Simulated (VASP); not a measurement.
# LiB2 (Imma) in VASP: single point with PBE

Aim: the single point of LiB2 with PBE.

Program: VASP 6.6.1. These are calculated values, not measurements. Logs are shortened: lines on timing, memory, paths and dates and some standing lists are left out, and cuts for length are marked.

### Step 1. The cell of the first run

Symmetry: Imma, No. 74, orthorhombic system. Conventional cell: a = 3.094 Å, b = 5.377 Å, c = 5.342 Å, α = 90.00°, β = 90.00°, γ = 90.00°. Li (site symmetry mm2) has 12 B at 2.21 to 2.32 Å and 4 Li at 2.66 to 2.74 Å within 2.9 Å. B (site symmetry m) has 4 B at 1.78 to 2.17 Å and 6 Li at 2.21 to 2.32 Å within 2.4 Å.

The cell was generated, and may not be a known phase.

### Step 2. Single point, PBE

INCAR reads:

```
SYSTEM = LiB2
ALGO = Normal
EDIFF = 1E-6
ENCUT = 520
GGA = PE
ISIF = 2
ISMEAR = 0
LASPH = .TRUE.
LCHARG = .TRUE.
LELF = .TRUE.
LREAL = .FALSE.
LVHAR = .TRUE.
LWAVE = .FALSE.
NBANDS = 18
NELM = 60
PREC = Accurate
SIGMA = 0.1
```

KPOINTS reads:

```
k-points
0
G
  6 6 6
  0 0 0
```

POSCAR reads:

```
LiB2
1.0
   -2.6886471329      2.6710996013      1.5470467855
    2.6886471329     -2.6710996013      1.5470467855
    2.6886471329      2.6710996013     -1.5470467855
Li B
2 4
Direct
    0.4004592327      0.1032211237      0.7972381091
    0.3059830146      0.6032211237      0.2027618909
    0.6864161692      0.4018477407      0.3818100234
    0.6864161692      0.8046061458      0.7845684285
    0.0200377173     -0.0981522593      0.2154315715
    0.0200377173      0.3046061458      0.6181899766
```

Potentials or basis: VASP PAW PBE potentials, release 64 (Li_sv, B).

Launch:

```console
cat potpaw_PBE.64/Li_sv/POTCAR potpaw_PBE.64/B/POTCAR > POTCAR
mpirun -np 1 vasp_std > vasp.out
```

OUTCAR:

```text
SYSTEM = LiB2
   EDIFF = 1E-6
   ENCUT = 520
   GGA = PE
   ISIF = 2
   ISMEAR = 0
   LASPH = .TRUE.
   LREAL = .FALSE.
   NELM = 60
   PREC = Accurate

 ion  position               nearest neighbor table
   1  0.400  0.103  0.797-   4 2.21   3 2.21   4 2.21   3 2.21   3 2.22   4 2.22   6 2.30   5 2.30
                             5 2.32   6 2.32   5 2.32   6 2.32
   2  0.306  0.603  0.203-   6 2.21   5 2.21   6 2.21   5 2.21   6 2.22   5 2.22   4 2.30   3 2.30
                             3 2.32   4 2.32   3 2.32   4 2.32
   3  0.686  0.402  0.382-   5 1.78   5 1.78   6 1.86   4 2.17   1 2.21   1 2.21   1 2.22   2 2.30
                             2 2.32   2 2.32
   4  0.686  0.805  0.785-   6 1.78   6 1.78   5 1.86   3 2.17   1 2.21   1 2.21   1 2.22   2 2.30
                             2 2.32   2 2.32
   5  0.020  0.902  0.215-   3 1.78   3 1.78   4 1.86   6 2.17   2 2.21   2 2.21   2 2.22   1 2.30
                             1 2.32   1 2.32
   6  0.020  0.305  0.618-   4 1.78   4 1.78   3 1.86   5 2.17   2 2.21   2 2.21   2 2.22   1 2.30
                             1 2.32   1 2.32

  LATTYP: Found a body centered orthorhombic cell.
 ALAT       =     3.0940935710
 B/A-ratio  =     1.7265797171
 C/A-ratio  =     1.7379223163

  Lattice vectors:

 A1 = (  -2.6886471329,   2.6710996013,  -1.5470467855)
 A2 = (  -2.6886471329,  -2.6710996013,   1.5470467855)
 A3 = (   2.6886471329,   2.6710996013,   1.5470467855)

Analysis of symmetry for initial positions (statically):
=====================================================================
 Subroutine PRICEL returns:
 Original cell was already a primitive cell.

 Routine SETGRP: Setting up the symmetry group for a
 body centered orthorhombic supercell.

 Subroutine GETGRP returns: Found  4 space group operations
 (whereof  2 operations were pure point group operations)
 out of a pool of  8 trial point group operations.

The static configuration has the point symmetry C_2 .
 The point group associated with its full space group is C_2v.

Analysis of symmetry for dynamics (positions and initial velocities):
=====================================================================
 Subroutine PRICEL returns:
 Original cell was already a primitive cell.

 Routine SETGRP: Setting up the symmetry group for a
 body centered orthorhombic supercell.

 Subroutine GETGRP returns: Found  4 space group operations
 (whereof  2 operations were pure point group operations)
 out of a pool of  8 trial point group operations.

The dynamic configuration has the point symmetry C_2 .
 The point group associated with its full space group is C_2v.

 Subroutine INISYM returns: Found  4 space group operations
 (whereof  2 operations are pure point group operations),
 and found     1 'primitive' translations

----------------------------------------------------------------------------------------

                                     Primitive cell

  volume of cell :      44.4414

  direct lattice vectors                    reciprocal lattice vectors
    -2.688647133  2.671099601  1.547046786     0.000000000  0.187188827  0.323196431
     2.688647133 -2.671099601  1.547046786     0.185967133  0.000000000  0.323196431
     2.688647133  2.671099601 -1.547046786     0.185967133  0.187188827  0.000000000

  length of vectors
     4.093525405  4.093525405  4.093525405     0.373491084  0.372880286  0.263862524

  position of ions in fractional coordinates (direct lattice)
     0.400459233  0.103221124  0.797238109
     0.305983015  0.603221124  0.202761891
     0.686416169  0.401847741  0.381810023
     0.686416169  0.804606146  0.784568429
     0.020037717  0.901847741  0.215431571
     0.020037717  0.304606146  0.618189977

  ion indices of the primitive-cell ions
   primitive index   ion index
                 1           1
                 2           2
                 3           3
                 4           4
                 5           5
                 6           6

----------------------------------------------------------------------------------------

 KPOINTS: k-points

Automatic generation of k-mesh.
 Grid dimensions read from file:
 generate k-points for:    6    6    6

 Generating k-lattice:

  Cartesian coordinates                     Fractional coordinates (reciprocal lattice)
     0.000000000  0.031198138  0.053866072     0.166666667  0.000000000  0.000000000
     0.030994522  0.000000000  0.053866072     0.000000000  0.166666667  0.000000000
     0.030994522  0.031198138  0.000000000     0.000000000  0.000000000  0.166666667

  Length of vectors
     0.062248514  0.062146714  0.043977087

  Shift w.r.t. Gamma in fractional coordinates (k-lattice)
     0.000000000  0.000000000  0.000000000

 Subroutine IBZKPT returns following result:
 ===========================================

 Found     46 irreducible k-points:

 Following reciprocal coordinates:
            Coordinates               Weight
  0.000000  0.000000  0.000000      1.000000
  0.166667  0.000000  0.000000      4.000000
  0.333333  0.000000  0.000000      4.000000
  0.500000  0.000000 -0.000000      2.000000
 -0.000000  0.166667  0.000000      4.000000
  0.166667  0.166667  0.000000      8.000000
[... 16 lines left out ...]
 -0.166667  0.166667  0.166667      2.000000
  0.166667  0.333333  0.166667      4.000000
 [... further k-points ...]
   k-points           NKPTS =     46   k-points in BZ     NKDIM =     46   number of bands    NBANDS=     18
   number of dos      NEDOS =    301   number of ions     NIONS =      6
   total plane-waves  NPLWV =  27000
   dimension x,y,z NGX =    30 NGY =   30 NGZ =   30
   dimension x,y,z NGXF=    60 NGYF=   60 NGZF=   60
   ions per type =               2   4
   NGX,Y,Z   is equivalent  to a cutoff of  12.18, 12.18, 12.18 a.u.
   NGXF,Y,Z  is equivalent  to a cutoff of  24.37, 24.37, 24.37 a.u.
 SYSTEM =  LiB2
   PREC   = accura    normal or accurate (medium, high low for compatibility)
   ISTART =      0    job   : 0-new  1-cont  2-samecut
   ICHARG =      2    charge: 1-file 2-atom 10-const
   ISPIN  =      1    spin polarized calculation?
   LNONCOLLINEAR =      F non collinear calculations
   LSORBIT =      F    spin-orbit coupling
   LASPH  =      T    aspherical Exc in radial PAW
   ENCUT  =  520.0 eV  38.22 Ry    6.18 a.u.   7.61  7.61  7.61*2*pi/ulx,y,z
   NELM   =     60;   NELMIN=  2; NELMDL= -5     # of ELM steps
   EDIFF  = 0.1E-05   stopping-criterion for ELM
   LREAL  =      F    real-space projection
   EDIFFG = 0.1E-04   stopping-criterion for IOM
   NSW    =      0    number of steps for IOM
   IBRION =     -1    ionic relax: 0-MD 1-quasi-New 2-CG
   NFREE  =      0    steps in history (QN), initial steepest desc. (CG)
   ISIF   =      2    stress and relaxation
   ISYM   =      2    0-nonsym 1-usesym 2-fastsym
   POTIM  = 0.5000    time-step for ionic-motion
   TEBEG  =    0.0;   TEEND  =   0.0 temperature during run
   PSTRESS=    0.0 pullay stress
   NELECT =      18.0000    total number of electrons
   NUPDOWN=      -1.0000    fix difference up-down
   EMIN   =  10.00;   EMAX   =-10.00  energy-range for DOS
   EFERMI =   0.00;   METHOD = LEGACY
   ISMEAR =     0;   SIGMA  =   0.10  broadening in eV -4-tet -1-fermi 0-gaus
   EFERMI_NEDOS =   21; number of points for ismear=-14 and -15
   IALGO  =     38    algorithm
   IMIX   =      4    mixing-type and parameters
     AMIX     =   0.40;   BMIX     =  1.00
     AMIX_MAG =   1.60;   BMIX_MAG =  1.00
  volume/ion in A,a.u.               =       7.41        49.98
  Fermi-wavevector in a.u.,A,eV,Ry     =   1.211258  2.288945 19.961723  1.467145
  Thomas-Fermi vector in A             =   2.346779
   LORBIT       =      0    0 simple, 1 ext, 2 COOP (PROOUT), +10 PAW based schemes
   GGA     = PE    functional components
   LHFCALC =     F    Hartree Fock is set to
   AEXX    =    0.0000 exact exchange contribution
   IVDW    =     0    specifies the selected vdW correction
   LEPSILON=     F    determine dielectric tensor
   LRPA    =     F    only Hartree local field effects (RPA)
 non-spin polarized calculation
 Gauss-broadening in eV      SIGMA  =   0.10
  energy-cutoff  :      520.00
  volume of cell :       44.44
 maximum number of plane-waves:      1214
   NGX = 15   NGY = 15   NGZ = 15

 number of electron      18.0000005 magnetization

 Free energy of the ion-electron system (eV)
  ---------------------------------------------------
  ext. energy  EPLUGINS =         0.00000000
  ---------------------------------------------------
  free energy    TOTEN  =       -30.27481776 eV

  energy without entropy =      -30.26783489  energy(sigma->0) =      -30.27132632

 E-fermi :   5.3463     XC(G=0): -11.1846

 val. band max:        5.2886696257   @ k =  -0.3333   0.5000   0.3333
 cond. band min:       5.3528088078   @ k =   0.3333  -0.3333   0.3333
 fundamental gap:      0.0641391821
 Fermi energy:         5.3462502763

 k-point     1 :       0.0000    0.0000    0.0000
  band No.  band energies     occupation
      1     -39.6667      2.00000
      2     -39.6045      2.00000
      3      -7.1300      2.00000
      4      -0.7077      2.00000
      5      -0.3558      2.00000
      6       0.9613      2.00000
[... 10 lines left out ...]
     17      13.9965      0.00000
     18      19.4228      0.00000

 k-point     2 :       0.1667    0.0000    0.0000
  band No.  band energies     occupation
      1     -39.6609      2.00000
      2     -39.6061      2.00000
      3      -6.7466      2.00000
      4      -1.4083      2.00000
      5       0.8957      2.00000
      6       1.0953      2.00000
[... 10 lines left out ...]
     17      15.7056      0.00000
     18      18.3467      0.00000

 k-point     3 :       0.3333    0.0000    0.0000
  band No.  band energies     occupation
      1     -39.6480      2.00000
      2     -39.6104      2.00000
      3      -5.6116      2.00000
      4      -1.4247      2.00000
      5      -0.7225      2.00000
      6       0.9814      2.00000
[... 10 lines left out ...]
     17      17.3500      0.00000
     18      17.8168      0.00000

 k-point     4 :       0.5000    0.0000   -0.0000
  band No.  band energies     occupation
      1     -39.6402      2.00000
      2     -39.6138      2.00000
      3      -4.2622      2.00000
      4      -2.7633      2.00000
      5      -0.6605      2.00000
      6      -0.5397      2.00000
[... 10 lines left out ...]
     17      18.2665      0.00000
     18      19.3739      0.00000

 k-point     5 :      -0.0000    0.1667    0.0000
  band No.  band energies     occupation
      1     -39.6604      2.00000
      2     -39.6067      2.00000
      3      -6.7493      2.00000
      4      -1.0072      2.00000
      5      -0.2840      2.00000
      6       1.9301      2.00000
[... 10 lines left out ...]
     17      15.6876      0.00000
     18      18.5827      0.00000

 k-point     6 :       0.1667    0.1667    0.0000
  band No.  band energies     occupation
      1     -39.6487      2.00000
      2     -39.6098      2.00000
      3      -5.7791      2.00000
      4      -1.0115      2.00000
      5      -0.1929      2.00000
      6       0.6154      2.00000
[... 307 lines left out ...]
 k-point    21 :       0.1667    0.1667    0.1667
  band No.  band energies     occupation
      1     -39.6420      2.00000
      2     -39.6164      2.00000
      3      -5.2887      2.00000
      4      -2.5394      2.00000
      5      -0.6471      2.00000
      6       0.4410      2.00000
[... 10 lines left out ...]
     17      17.9757      0.00000
     18      18.5604      0.00000

 k-point    22 :       0.3333    0.1667    0.1667
  band No.  band energies     occupation
      1     -39.6336      2.00000
      2     -39.6205      2.00000
      3      -3.8717      2.00000
      4      -2.9944      2.00000
      5      -1.4823      2.00000
      6      -1.1063      2.00000
[... 10 lines left out ...]
     17      18.4855      0.00000
     18      19.4666      0.00000

 k-point    23 :      -0.1667    0.1667    0.1667
  band No.  band energies     occupation
      1     -39.6598      2.00000
      2     -39.6112      2.00000
      3      -6.7966      2.00000
      4      -2.1735      2.00000
      5      -1.0290      2.00000
      6       2.4753      2.00000
[... 10 lines left out ...]
     17      16.9574      0.00000
     18      18.2810      0.00000

 k-point    24 :       0.1667    0.3333    0.1667
  band No.  band energies     occupation
      1     -39.6271      2.00000
      2     -39.6271      2.00000
      3      -3.5044      2.00000
      4      -3.5044      2.00000
      5      -1.2055      2.00000
      6      -1.2055      2.00000
[... 10 lines left out ...]
     17      19.1697      0.00000
     18      19.1697      0.00000

 [... further k-points ...]

------------------------ aborting loop because EDIFF is reached ----------------------------------------

  FORCE on cell =-STRESS in cart. coord.  units (eV):
  Direction    XX          YY          ZZ          XY          YZ          ZX
  --------------------------------------------------------------------------------------
  -------------------------------------------------------------------------------------
  Total       -0.0609060      0.0018245     -0.0357680      0.0000000      0.0000000      0.0000000
  in kB       -2.1957526      0.0657746     -1.2894885      0.0000000      0.0000000      0.0000000
  external PRESSURE =      -1.1398222 kB  Pullay stress =       0.0000000 kB

 VOLUME and BASIS-vectors are now :
 -----------------------------------------------------------------------------
  energy-cutoff  :      520.00
  volume of cell :       44.44
      direct lattice vectors                 reciprocal lattice vectors
    -2.688647133  2.671099601  1.547046786     0.000000000  0.187188827  0.323196431
     2.688647133 -2.671099601  1.547046786     0.185967133  0.000000000  0.323196431
     2.688647133  2.671099601 -1.547046786     0.185967133  0.187188827  0.000000000

 POSITION                                       TOTAL-FORCE (eV/Angst)
 -----------------------------------------------------------------------------------
      1.34432      2.92345     -0.45415         0.000000      0.009517      0.000201
      1.34432     -0.25236      1.09290        -0.000000     -0.009517      0.000201
      0.26145      1.77996      1.09292         0.008624      0.003516     -0.000100
      2.42720      1.77996      1.09292        -0.008624      0.003516     -0.000100
      2.95010     -1.77996      1.09292         0.008624     -0.003516     -0.000100
      2.42720      0.89114     -0.45413        -0.008624     -0.003516     -0.000100
 -----------------------------------------------------------------------------------
    total drift:                               -0.000001     -0.000001      0.000298

  FREE ENERGIE OF THE ION-ELECTRON SYSTEM (eV)
  ---------------------------------------------------
  free  energy   TOTEN  =       -30.2748177551 eV

  energy  without entropy=      -30.2678348941  energy(sigma->0) =      -30.27132632
```

Run time: 36 s. Hardware: 1 thread of Intel Xeon (Emerald Rapids), shared host; peak memory 0.17 GiB.

What came out:

```yaml
Free_energy: -30.2748 eV
Largest_force: 0.010 eV/Å
Band_gap_on_the_k_mesh: zero (bands 9 and 10 overlap by 3.35 eV)
```

Forces on the atoms (eV/Å):
```
Li   0.000  0.010  0.000
Li   0.000 -0.010  0.000
B    0.009  0.004  0.000
B   -0.009  0.004  0.000
B    0.009 -0.004  0.000
B   -0.009 -0.004  0.000
```

Levels at points of the mesh, in eV from the Fermi level:
```csv
k point,band 5,band 6,band 7,band 8,band 9,band 10,band 11,band 12,band 13,band 14
"(0.00, 0.00, 0.00)",-5.70,-4.38,-1.25,-0.94,-0.72,0.40,2.65,4.66,4.95,6.48
"(0.50, 0.00, 0.00)",-6.01,-5.89,-3.96,-3.53,-0.83,0.09,3.92,5.66,7.11,8.05
"(0.00, 0.50, 0.00)",-5.66,-5.66,-3.85,-3.85,-0.42,-0.42,4.30,4.30,8.04,8.04
"(0.50, 0.50, 0.00)",-4.11,-3.19,-1.92,-1.88,-0.60,0.06,3.84,5.21,5.62,8.36
"(0.50, 0.50, 0.50)",-7.57,-5.54,-3.18,1.28,1.62,3.79,6.01,6.10,6.68,8.13
```

Caveat: the k points lie up to 0.39 Å⁻¹ apart, too coarse for converged energies and pressures of a metal; the cutoff is under 1.25 times the usual one of these potentials, so pressure, stress and relaxed cells hold a basis-set (Pulay) error.

The gap in the log of VASP goes by the Fermi energy; the results here count the filled bands.